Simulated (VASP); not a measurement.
# CrPb (Pm-3m) in VASP: a series of runs, part 2 of 2

VASP 6.6.1. The steps go on from the part before.

## (5) Single point, PBEsol

This run uses another cell than the first one: it holds 2 atoms, not 4.

INCAR reads:

```
SYSTEM = CrPb
PREC     = Accurate       ! precision mode
ENCUT    = 520            ! plane-wave cutoff, eV
EDIFF    = 1E-7           ! SCF threshold, eV
ISMEAR   = 0              ! smearing method
SIGMA    = 0.1            ! smearing width, eV
LREAL    = .FALSE.        ! projectors in reciprocal space
LASPH    = .TRUE.         ! aspherical terms in the spheres
NELM     = 80             ! most SCF steps
ALGO     = Normal         ! electronic algorithm
ISIF     = 2              ! what is computed and relaxed
LWAVE    = .FALSE.        ! write WAVECAR
LCHARG   = .FALSE.        ! write CHGCAR
GGA      = PS             ! functional
NBANDS   = 20             ! bands
```

KPOINTS reads:

```
regular mesh
0
G
  12 12 12
  0 0 0
```

POSCAR reads:

```
CrPb
1.0
    3.4858517531      0.0000000000      0.0000000000
    0.0000000000      3.4858517531      0.0000000000
    0.0000000000      0.0000000000      3.4858517531
Cr Pb
1 1
Direct
    0.0000000000      0.0000000000      0.0000000000
    0.5000000000      0.5000000000      0.5000000000
```

Run with:

```
$ cat potpaw_PBE.64/Cr_pv/POTCAR potpaw_PBE.64/Pb_d/POTCAR > POTCAR
$ mpirun -np 1 vasp_std > vasp.out
```

Run time: 37 s. Hardware: 1 thread of Intel Xeon Platinum 8488C (Sapphire Rapids), shared host; peak memory 0.21 GiB.

Results (log left out):

```yaml
Free_energy: -11.7623 eV
Pressure: -15.0 GPa
Band_gap_on_the_k_mesh: zero (bands 13 and 14 overlap by 0.95 eV)
```

Levels at points of the mesh, in eV from the Fermi level:
| k point | band 10 | band 11 | band 12 | band 13 | band 14 | band 15 | band 16 | band 17 |
| --- | --- | --- | --- | --- | --- | --- | --- | --- |
| (0.00, 0.00, 0.00) | -0.98 | -0.98 | 0.31 | 0.31 | 0.31 | 2.52 | 2.52 | 2.52 |
| (0.50, 0.00, 0.00) | -5.32 | -0.90 | -0.70 | -0.70 | 0.27 | 0.80 | 6.45 | 6.45 |
| (0.50, 0.50, 0.00) | -2.91 | -2.91 | -1.11 | -0.03 | -0.03 | 0.70 | 0.92 | 2.35 |
| (0.50, 0.50, 0.50) | -2.90 | -2.90 | -2.90 | 0.73 | 0.73 | 3.00 | 3.00 | 3.00 |

Caveat: the cell stands under tension; the PAW data sets were made with another functional, which shifts forces and pressure a little; spin-orbit coupling is left out, which moves the levels of the heavy elements; the run has no spin polarisation. Spin polarisation is off, so any magnetic state and its effect on volume and gap are missing.

## (6) Single point, PBEsol, collinear spin, zero start

This run uses another cell than the first one: it holds 2 atoms, not 4.

INCAR reads:

```
PREC = Accurate ; ENCUT = 520
EDIFF = 1E-7 ; ISMEAR = 0
SIGMA = 0.1 ; LREAL = F
LASPH = T ; NELM = 150
ALGO = Fast ; ISIF = 2
LWAVE = F ; LCHARG = T
ISPIN = 2 ; MAGMOM = 0 0
LORBIT = 11 ; NUPDOWN = 0.0
LMAXMIX = 4 ; GGA = PS
LELF = T ; LVHAR = T
NBANDS = 24
```

KPOINTS reads:

```
regular mesh
0
Gamma
  12 12 12
```

POSCAR is that of step 5.

Potentials or basis: VASP PAW PBE potentials, release 64 (Cr_pv, Pb_d).

Run with:

```
$ cat potpaw_PBE.64/Cr_pv/POTCAR potpaw_PBE.64/Pb_d/POTCAR > POTCAR
$ mpirun -np 1 vasp_std > vasp.out
```

OUTCAR:

```text
PREC = Accurate
   ENCUT = 520
   EDIFF = 1E-7
   ISMEAR = 0
   LREAL = F
   LASPH = T
   NELM = 150
   ISIF = 2
   ISPIN = 2
   LORBIT = 11
   NUPDOWN = 0.0
   GGA = PS

 ion  position               nearest neighbor table
   1  0.000  0.000  0.000-   2 3.02   2 3.02   2 3.02   2 3.02   2 3.02   2 3.02   2 3.02   2 3.02

   2  0.500  0.500  0.500-   1 3.02   1 3.02   1 3.02   1 3.02   1 3.02   1 3.02   1 3.02   1 3.02

  LATTYP: Found a simple cubic cell.
 ALAT       =     3.4858517531

[... 1517 lines left out ...]
  external PRESSURE =    -150.4026949 kB  Pullay stress =       0.0000000 kB

 VOLUME and BASIS-vectors are now :
 -----------------------------------------------------------------------------
  energy-cutoff  :      520.00
  volume of cell :       42.36
      direct lattice vectors                 reciprocal lattice vectors
     3.485851753  0.000000000  0.000000000     0.286873932  0.000000000  0.000000000
     0.000000000  3.485851753  0.000000000     0.000000000  0.286873932  0.000000000
     0.000000000  0.000000000  3.485851753     0.000000000  0.000000000  0.286873932

 POSITION                                       TOTAL-FORCE (eV/Angst)
 -----------------------------------------------------------------------------------
      0.00000      0.00000      0.00000         0.000000      0.000000      0.000000
      1.74293      1.74293      1.74293         0.000000      0.000000      0.000000
 -----------------------------------------------------------------------------------
    total drift:                                0.000000      0.000000      0.000000

  FREE ENERGIE OF THE ION-ELECTRON SYSTEM (eV)
  ---------------------------------------------------
  free  energy   TOTEN  =       -11.7623391796 eV

  energy  without entropy=      -11.7322163428  energy(sigma->0) =      -11.74727776

 total charge

# of ion       s       p       d       tot
------------------------------------------
    1        0.229   6.126   4.138  10.493
    2        1.265   0.951   9.821  12.036
--------------------------------------------------
tot          1.494   7.076  13.959  22.529

 magnetization (x)

# of ion       s       p       d       tot
------------------------------------------
    1        0.000   0.000  -0.000  -0.000
    2        0.000   0.000   0.000   0.000
--------------------------------------------------
tot          0.000   0.000  -0.000  -0.000
```

Wall time 2 min (1 thread of Intel Xeon Platinum 8488C (Sapphire Rapids), shared host); peak memory 0.27 GiB.

Results:

* Free energy: -11.7623 eV
* Pressure: -15.0 GPa
* Net moment: 0.00 μB per cell
* Valence electrons inside the program's atomic spheres: Cr 10.49; Pb 12.04

Caveat: the cell stands under tension; the PAW data sets were made with another functional, which shifts forces and pressure a little; spin-orbit coupling is left out, which moves the levels of the heavy elements; the total moment is fixed, so each spin has its own Fermi level.

## (7) The runs side by side

| spin | fixed moment (μB) | cell | k mesh | gap on the mesh (eV) | pressure (GPa) | moment (μB) |
| --- | --- | --- | --- | --- | --- | --- |
| collinear, antiferromagnetic start | - | a = 4.688, b = 4.688, c = 6.630 Å, angles 45.0, 45.0, 60.0°, 4 atoms, atomic positions A | 12 × 12 × 6 | none | 10.3 | 0.00 |
| collinear, antiferromagnetic start | - | a = 4.795, b = 4.795, c = 6.781 Å, angles 45.0, 45.0, 60.0°, 4 atoms, atomic positions A | 12 × 12 × 6 | none | 4.0 | 0.00 |
| collinear, ferromagnetic start | - | a = 3.391 Å, 2 atoms, atomic positions B | 6 × 6 × 6 | none | 5.3 | 3.77 |
| off | - | a = 3.486 Å, 2 atoms, atomic positions B | 12 × 12 × 12 | none | -15.0 | - |
| collinear, zero start | 0.0 | a = 3.486 Å, 2 atoms, atomic positions B | 12 × 12 × 12 | - | -15.0 | 0.00 |

Alike in all rows: task single point; level PBEsol; potentials or basis VASP PAW PBE potentials, release 64 (Cr_pv, Pb_d); cutoff (eV) 520; smearing gaussian 0.1 eV.

Caveats: the PAW data sets were made with another functional, which shifts forces and pressure a little; spin-orbit coupling is left out, which moves the levels of the heavy elements; the cell stands under pressure (at least some runs); the antiferromagnetic order is the one typed at the start, and another may lie lower (at least some runs); the cell stands under tension (at least some runs); an empty level that is flat over the whole mesh can mark a ghost state of the potentials, or a narrow d or f band (at least some runs); the total moment is fixed, so each spin has its own Fermi level (at least some runs).

Absolute energies hang on the potentials; compare differences alone.
